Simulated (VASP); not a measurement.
# SrMo (Cmcm) in VASP: a series of runs

Runs on SrMo. Level: PBE. Tasks: single point.

All numbers are computed with VASP 6.6.1; they aren't measurements. Logs are shortened: lines on timing, memory, paths and dates and some standing lists are left out, and cuts for length are marked.

## (1) The cell of the first run

Symmetry: Cmcm, No. 63, orthorhombic system. The conventional cell has a = 4.791 Å, b = 11.268 Å, c = 4.081 Å, α = 90.00°, β = 90.00°, γ = 90.00°. Within 4.3 Å of Sr (site symmetry m2m) lie 7 Mo at 3.24 to 3.37 Å and 8 Sr at 3.76 to 4.08 Å. Within 3.4 Å of Mo (site symmetry m2m) lie 2 Mo at 2.58 Å and 7 Sr at 3.24 to 3.37 Å.

## (2) Single point, PBE

Input file INCAR:

```
SYSTEM = SrMo
  PREC = Accurate
  ENCUT = 520
  EDIFF = 1E-6
  ISMEAR = 0
  SIGMA = 0.1
  LREAL = .False.
  LASPH = .True.
  NELM = 80
  ALGO = Normal
  ISIF = 2
  LWAVE = .False.
  LCHARG = .False.
  GGA = PE
  NBANDS = 32
```

Input file KPOINTS:

```
Automatic mesh
0
Gamma
  4 4 4
  0 0 0
```

Input file POSCAR:

```
SrMo
1.0
    2.3955114825     -5.6338881162      0.0000000000
    2.3955114825      5.6338881162      0.0000000000
    0.0000000000      0.0000000000      4.0812417849
Sr Mo
2 2
Direct
    0.6400000000      0.3600000000      0.2500000000
    0.3600000000      0.6400000000      0.7500000000
    0.9300000000      0.0700000000      0.2500000000
    0.0700000000      0.9300000000      0.7500000000
```

Potentials or basis: VASP PAW PBE potentials, release 64 (Sr_sv, Mo_sv).

Run with:

```sh
$ cat potpaw_PBE.64/Sr_sv/POTCAR potpaw_PBE.64/Mo_sv/POTCAR > POTCAR
$ mpirun -np 1 vasp_std > vasp.out
```

OUTCAR:

```text
SYSTEM = SrMo
   PREC = Accurate
   ENCUT = 520
   EDIFF = 1E-6
   ISMEAR = 0
   LREAL = .False.
   LASPH = .True.
   NELM = 80
   ISIF = 2
   GGA = PE

 ion  position               nearest neighbor table
   1  0.640  0.360  0.250-   4 3.24   4 3.24   4 3.24   4 3.24   3 3.27   3 3.37   3 3.37   2 3.76
                             2 3.76   2 4.01   2 4.01   2 4.01   2 4.01
   2  0.360  0.640  0.750-   3 3.24   3 3.24   3 3.24   3 3.24   4 3.27   4 3.37   4 3.37   1 3.76
                             1 3.76   1 4.01   1 4.01   1 4.01   1 4.01
   3  0.930  0.070  0.250-   4 2.58   4 2.58   2 3.24   2 3.24   2 3.24   2 3.24   1 3.27   1 3.37
                             1 3.37
   4  0.070  0.930  0.750-   3 2.58   3 2.58   1 3.24   1 3.24   1 3.24   1 3.24   2 3.27   2 3.37
                             2 3.37

  LATTYP: Found a base centered orthorhombic cell.
 ALAT       =     4.7910229650
 B/A-ratio  =     2.3518518518
 C/A-ratio  =     0.8518518518

  Lattice vectors:

 A1 = (   2.3955114825,  -5.6338881162,   0.0000000000)
 A2 = (   2.3955114825,   5.6338881162,   0.0000000000)
 A3 = (   0.0000000000,   0.0000000000,   4.0812417849)

Analysis of symmetry for initial positions (statically):
=====================================================================
 Subroutine PRICEL returns:
 Original cell was already a primitive cell.

 Routine SETGRP: Setting up the symmetry group for a
 base centered orthorhombic supercell.

 Subroutine GETGRP returns: Found  8 space group operations
 (whereof  4 operations were pure point group operations)
 out of a pool of  8 trial point group operations.

The static configuration has the point symmetry C_2h.
 The point group associated with its full space group is D_2h.

Analysis of symmetry for dynamics (positions and initial velocities):
=====================================================================
 Subroutine PRICEL returns:
 Original cell was already a primitive cell.

 Routine SETGRP: Setting up the symmetry group for a
 base centered orthorhombic supercell.

 Subroutine GETGRP returns: Found  8 space group operations
 (whereof  4 operations were pure point group operations)
 out of a pool of  8 trial point group operations.

The dynamic configuration has the point symmetry C_2h.
 The point group associated with its full space group is D_2h.

 Subroutine INISYM returns: Found  8 space group operations
 (whereof  4 operations are pure point group operations),
 and found     1 'primitive' translations

----------------------------------------------------------------------------------------

                                     Primitive cell

  volume of cell :     110.1612

  direct lattice vectors                    reciprocal lattice vectors
     2.395511482 -5.633888116  0.000000000     0.208723692 -0.088748656  0.000000000
     2.395511482  5.633888116  0.000000000     0.208723692  0.088748656  0.000000000
     0.000000000  0.000000000  4.081241785     0.000000000  0.000000000  0.245023464

  length of vectors
     6.122023405  6.122023405  4.081241785     0.226808076  0.226808076  0.245023464

  position of ions in fractional coordinates (direct lattice)
     0.640000000  0.360000000  0.250000000
     0.360000000  0.640000000  0.750000000
     0.930000000  0.070000000  0.250000000
     0.070000000  0.930000000  0.750000000

  ion indices of the primitive-cell ions
   primitive index   ion index
                 1           1
                 2           2
                 3           3
                 4           4

----------------------------------------------------------------------------------------

 KPOINTS: Automatic mesh

Automatic generation of k-mesh.
 Grid dimensions read from file:
 generate k-points for:    4    4    4

 Generating k-lattice:

  Cartesian coordinates                     Fractional coordinates (reciprocal lattice)
     0.052180923 -0.022187164  0.000000000     0.250000000 -0.000000000  0.000000000
     0.052180923  0.022187164  0.000000000    -0.000000000  0.250000000  0.000000000
     0.000000000  0.000000000  0.061255866     0.000000000  0.000000000  0.250000000

  Length of vectors
     0.056702019  0.056702019  0.061255866

  Shift w.r.t. Gamma in fractional coordinates (k-lattice)
     0.000000000  0.000000000  0.000000000

 Subroutine IBZKPT returns following result:
 ===========================================

 Found     21 irreducible k-points:

 Following reciprocal coordinates:
            Coordinates               Weight
  0.000000  0.000000  0.000000      1.000000
  0.250000  0.000000  0.000000      4.000000
  0.500000  0.000000  0.000000      2.000000
  0.250000  0.250000  0.000000      2.000000
  0.500000  0.250000  0.000000      4.000000
 -0.250000  0.250000  0.000000      2.000000
[... 13 lines left out ...]
 -0.250000  0.250000  0.500000      2.000000
  0.500000  0.500000  0.500000      1.000000
   k-points           NKPTS =     21   k-points in BZ     NKDIM =     21   number of bands    NBANDS=     32
   number of dos      NEDOS =    301   number of ions     NIONS =      4
   total plane-waves  NPLWV =  69120
   dimension x,y,z NGX =    48 NGY =   48 NGZ =   30
   dimension x,y,z NGXF=    96 NGYF=   96 NGZF=   60
   ions per type =               2   2
   NGX,Y,Z   is equivalent  to a cutoff of  13.03, 13.03, 12.22 a.u.
   NGXF,Y,Z  is equivalent  to a cutoff of  26.07, 26.07, 24.44 a.u.
 SYSTEM =  SrMo
   PREC   = accura    normal or accurate (medium, high low for compatibility)
   ISTART =      0    job   : 0-new  1-cont  2-samecut
   ICHARG =      2    charge: 1-file 2-atom 10-const
   ISPIN  =      1    spin polarized calculation?
   LNONCOLLINEAR =      F non collinear calculations
   LSORBIT =      F    spin-orbit coupling
   LASPH  =      T    aspherical Exc in radial PAW
   ENCUT  =  520.0 eV  38.22 Ry    6.18 a.u.  11.38 11.38  7.59*2*pi/ulx,y,z
   NELM   =     80;   NELMIN=  2; NELMDL= -5     # of ELM steps
   EDIFF  = 0.1E-05   stopping-criterion for ELM
   LREAL  =      F    real-space projection
   EDIFFG = 0.1E-04   stopping-criterion for IOM
   NSW    =      0    number of steps for IOM
   IBRION =     -1    ionic relax: 0-MD 1-quasi-New 2-CG
   NFREE  =      0    steps in history (QN), initial steepest desc. (CG)
   ISIF   =      2    stress and relaxation
   ISYM   =      2    0-nonsym 1-usesym 2-fastsym
   POTIM  = 0.5000    time-step for ionic-motion
   TEBEG  =    0.0;   TEEND  =   0.0 temperature during run
   PSTRESS=    0.0 pullay stress
   NELECT =      48.0000    total number of electrons
   NUPDOWN=      -1.0000    fix difference up-down
   EMIN   =  10.00;   EMAX   =-10.00  energy-range for DOS
   EFERMI =   0.00;   METHOD = LEGACY
   ISMEAR =     0;   SIGMA  =   0.10  broadening in eV -4-tet -1-fermi 0-gaus
   EFERMI_NEDOS =   21; number of points for ismear=-14 and -15
   IALGO  =     38    algorithm
   IMIX   =      4    mixing-type and parameters
     AMIX     =   0.40;   BMIX     =  1.00
     AMIX_MAG =   1.60;   BMIX_MAG =  1.00
  volume/ion in A,a.u.               =      27.54       185.85
  Fermi-wavevector in a.u.,A,eV,Ry     =   1.241116  2.345369 20.957986  1.540368
  Thomas-Fermi vector in A             =   2.375527
   LORBIT       =      0    0 simple, 1 ext, 2 COOP (PROOUT), +10 PAW based schemes
   GGA     = PE    functional components
   LHFCALC =     F    Hartree Fock is set to
   AEXX    =    0.0000 exact exchange contribution
   IVDW    =     0    specifies the selected vdW correction
   LEPSILON=     F    determine dielectric tensor
   LRPA    =     F    only Hartree local field effects (RPA)
 non-spin polarized calculation
 Gauss-broadening in eV      SIGMA  =   0.10
  energy-cutoff  :      520.00
  volume of cell :      110.16
 maximum number of plane-waves:      2983
 NGX is ok and might be reduce to    48

 number of electron      47.9999997 magnetization

 Free energy of the ion-electron system (eV)
  ---------------------------------------------------
  ext. energy  EPLUGINS =         0.00000000
  ---------------------------------------------------
  free energy    TOTEN  =       -21.21445944 eV

  energy without entropy =      -21.19674852  energy(sigma->0) =      -21.20560398

 E-fermi :   4.8606     XC(G=0):  -9.9276

 val. band max:        4.8253680293   @ k =   0.5000   0.5000   0.2500
 cond. band min:       4.9067813445   @ k =   0.2500   0.0000   0.2500
 fundamental gap:      0.0814133152
 Fermi energy:         4.8606006124

 k-point     1 :       0.0000    0.0000    0.0000
  band No.  band energies     occupation
      1     -55.5158      2.00000
      2     -55.3100      2.00000
      3     -30.0092      2.00000
      4     -29.9525      2.00000
      5     -29.8957      2.00000
      6     -29.7650      2.00000
[... 24 lines left out ...]
     31       7.9943      0.00000
     32       8.5470      0.00000

 k-point     2 :       0.2500    0.0000    0.0000
  band No.  band energies     occupation
      1     -55.5157      2.00000
      2     -55.3100      2.00000
      3     -30.0090      2.00000
      4     -29.9729      2.00000
      5     -29.9089      2.00000
      6     -29.7653      2.00000
[... 24 lines left out ...]
     31       8.3208      0.00000
     32       8.8501      0.00000

 k-point     3 :       0.5000    0.0000    0.0000
  band No.  band energies     occupation
      1     -55.5157      2.00000
      2     -55.3100      2.00000
      3     -30.0088      2.00000
      4     -29.9884      2.00000
      5     -29.9251      2.00000
      6     -29.7637      2.00000
[... 24 lines left out ...]
     31       7.9119      0.00000
     32       8.4718      0.00000

 k-point     4 :       0.2500    0.2500    0.0000
  band No.  band energies     occupation
      1     -55.5157      2.00000
      2     -55.3100      2.00000
      3     -30.0088      2.00000
      4     -29.9919      2.00000
      5     -29.9187      2.00000
      6     -29.7677      2.00000
[... 549 lines left out ...]
     31       8.1511      0.00000
     32       8.1511      0.00000

 k-point    20 :      -0.2500    0.2500    0.5000
  band No.  band energies     occupation
      1     -55.4131      2.00000
      2     -55.4131      2.00000
      3     -30.0421      2.00000
      4     -30.0421      2.00000
      5     -29.8396      2.00000
      6     -29.8396      2.00000
[... 24 lines left out ...]
     31       8.2103      0.00000
     32       8.2103      0.00000

 k-point    21 :       0.5000    0.5000    0.5000
  band No.  band energies     occupation
      1     -55.4131      2.00000
      2     -55.4131      2.00000
      3     -30.0618      2.00000
      4     -30.0618      2.00000
      5     -29.8161      2.00000
      6     -29.8161      2.00000
[... 24 lines left out ...]
     31       8.6644      0.00000
     32       8.6644      0.00000

------------------------ aborting loop because EDIFF is reached ----------------------------------------

  FORCE on cell =-STRESS in cart. coord.  units (eV):
  Direction    XX          YY          ZZ          XY          YZ          ZX
  --------------------------------------------------------------------------------------
  -------------------------------------------------------------------------------------
  Total        4.3429439      1.6443353     -3.9976555      0.0000000      0.0000000      0.0000000
  in kB       63.1634741     23.9150980    -58.1416238      0.0000000      0.0000000      0.0000000
  external PRESSURE =       9.6456494 kB  Pullay stress =       0.0000000 kB

 VOLUME and BASIS-vectors are now :
 -----------------------------------------------------------------------------
  energy-cutoff  :      520.00
  volume of cell :      110.16
      direct lattice vectors                 reciprocal lattice vectors
     2.395511482 -5.633888116  0.000000000     0.208723692 -0.088748656  0.000000000
     2.395511482  5.633888116  0.000000000     0.208723692  0.088748656  0.000000000
     0.000000000  0.000000000  4.081241785     0.000000000  0.000000000  0.245023464

 POSITION                                       TOTAL-FORCE (eV/Angst)
 -----------------------------------------------------------------------------------
      2.39551     -1.57749      1.02031         0.000000      0.374377     -0.000000
      2.39551      1.57749      3.06093         0.000000     -0.374377      0.000000
      2.39551     -4.84514      1.02031         0.000000     -2.201807     -0.000000
      2.39551      4.84514      3.06093         0.000000      2.201807      0.000000
 -----------------------------------------------------------------------------------
    total drift:                                0.000000      0.000000     -0.000000

  FREE ENERGIE OF THE ION-ELECTRON SYSTEM (eV)
  ---------------------------------------------------
  free  energy   TOTEN  =       -21.2144594441 eV

  energy  without entropy=      -21.1967485242  energy(sigma->0) =      -21.20560398
```

Wall time 2 min (1 thread of Intel Xeon 8259CL, shared host); peak memory 0.28 GiB.

Results:

| Quantity | Value |
| --- | --- |
| Free energy | -21.2145 eV |
| Pressure | 1.0 GPa |
| Largest force | 2.202 eV/Å |
| Band gap on the k mesh | zero (bands 24 and 25 overlap by 0.34 eV) |

Forces on the atoms (eV/Å):
```
Sr   0.000  0.374  0.000
Sr   0.000 -0.374  0.000
Mo   0.000 -2.202  0.000
Mo   0.000  2.202  0.000
```

Stress tensor (GPa, compression positive):
```
 6.32  0.00  0.00
 0.00  2.39  0.00
 0.00  0.00 -5.81
```

Levels at points of the mesh, in eV from the Fermi level:
```csv
k point,band 20,band 21,band 22,band 23,band 24,band 25,band 26,band 27,band 28,band 29
"(0.00, 0.00, 0.00)",-1.61,-1.42,-1.18,-0.79,0.22,0.46,0.51,0.81,1.94,2.79
"(0.50, 0.00, 0.00)",-1.50,-1.33,-1.19,-1.09,-0.53,0.79,1.01,1.10,1.14,1.58
"(0.50, 0.50, 0.00)",-2.04,-1.52,-1.45,-1.34,-0.22,0.38,0.91,1.05,1.59,2.79
"(0.00, 0.00, 0.50)",-1.59,-1.37,-1.37,-0.54,-0.54,0.37,0.37,1.23,1.23,2.34
"(0.50, 0.00, 0.50)",-1.72,-0.95,-0.95,-0.11,-0.11,0.40,0.40,1.57,1.57,1.87
"(0.50, 0.50, 0.50)",-1.54,-1.15,-1.15,-0.68,-0.68,-0.12,-0.12,0.44,0.44,2.67
```

Caveat: the k points lie up to 0.38 Å⁻¹ apart; forces of over 1 eV/Å act on the atoms, so gaps and moduli don't describe the material at rest.

## (3) Single point, PBE

This run uses another cell than the first one, of 30.16 Å³/atom.

Input file INCAR:

```
ALGO     = Fast           # electronic algorithm
EDIFF    = 1E-6           # SCF threshold, eV
ENCUT    = 520            # plane-wave cutoff, eV
GGA      = PE             # functional
ISIF     = 2              # what is computed and relaxed
ISMEAR   = 0              # smearing method
LASPH    = True           # aspherical terms in the spheres
LCHARG   = False          # write CHGCAR
LREAL    = False          # projectors in reciprocal space
LWAVE    = False          # write WAVECAR
NBANDS   = 32             # bands
NELM     = 80             # most SCF steps
PREC     = Accurate       # precision mode
SIGMA    = 0.1            # smearing width, eV
```

Input file KPOINTS:

```
k-points
0
Gamma
  4 4 4
```

Input file POSCAR:

```
SrMo
1.0
    2.8196543910     -6.0334084135      0.0000000000
    2.8196543910      6.0334084135      0.0000000000
    0.0000000000      0.0000000000      3.5462856507
Sr Mo
2 2
Direct
    0.6409970489      0.3590029511      0.2500000000
    0.3590029511      0.6409970489      0.7500000000
    0.9352059866      0.0647940134      0.2500000000
    0.0647940134      0.9352059866      0.7500000000
```

Potentials or basis: VASP PAW PBE potentials, release 64 (Sr_sv, Mo_sv).

Run with:

```sh
$ cat potpaw_PBE.64/Sr_sv/POTCAR potpaw_PBE.64/Mo_sv/POTCAR > POTCAR
$ mpirun -np 1 vasp_std > vasp.out
```

Wall time 3.8 min (1 thread of Intel Xeon 8259CL, shared host); peak memory 0.29 GiB.

It converged, with:

* Free energy: -22.0829 eV
* Pressure: 0.3 GPa
* Largest force: 0.104 eV/Å
* Band gap on the k mesh: zero (bands 24 and 25 overlap by 0.39 eV)

Forces on the atoms (eV/Å):
```
Sr   0.000 -0.003  0.000
Sr   0.000  0.003  0.000
Mo   0.000  0.104  0.000
Mo   0.000 -0.104  0.000
```

Stress tensor (GPa, compression positive):
```
0.10 0.00 0.00
0.00 0.28 0.00
0.00 0.00 0.39
```

Levels at points of the mesh, in eV from the Fermi level:
| k point | band 20 | band 21 | band 22 | band 23 | band 24 | band 25 | band 26 | band 27 | band 28 | band 29 |
| --- | --- | --- | --- | --- | --- | --- | --- | --- | --- | --- |
| (0.00, 0.00, 0.00) | -1.98 | -1.33 | -1.10 | -0.99 | -0.17 | 0.12 | 0.14 | 1.25 | 1.81 | 2.24 |
| (0.50, 0.00, 0.00) | -1.97 | -1.76 | -1.43 | -1.32 | -1.01 | 0.11 | 0.72 | 1.13 | 1.23 | 2.13 |
| (0.50, 0.50, 0.00) | -2.41 | -1.95 | -1.64 | -1.12 | 0.28 | 0.32 | 0.94 | 1.22 | 1.37 | 1.90 |
| (0.00, 0.00, 0.50) | -1.84 | -1.22 | -1.22 | -0.56 | -0.56 | 0.06 | 0.06 | 1.43 | 1.43 | 2.37 |
| (0.50, 0.00, 0.50) | -1.49 | -1.38 | -1.38 | -0.32 | -0.32 | 0.82 | 0.82 | 1.11 | 1.11 | 2.00 |
| (0.50, 0.50, 0.50) | -1.82 | -0.89 | -0.89 | -0.50 | -0.50 | 0.15 | 0.15 | 0.35 | 0.35 | 3.00 |

Caveat: the k points lie up to 0.44 Å⁻¹ apart.

The gap in the log of VASP goes by the Fermi energy; the results here count the filled bands.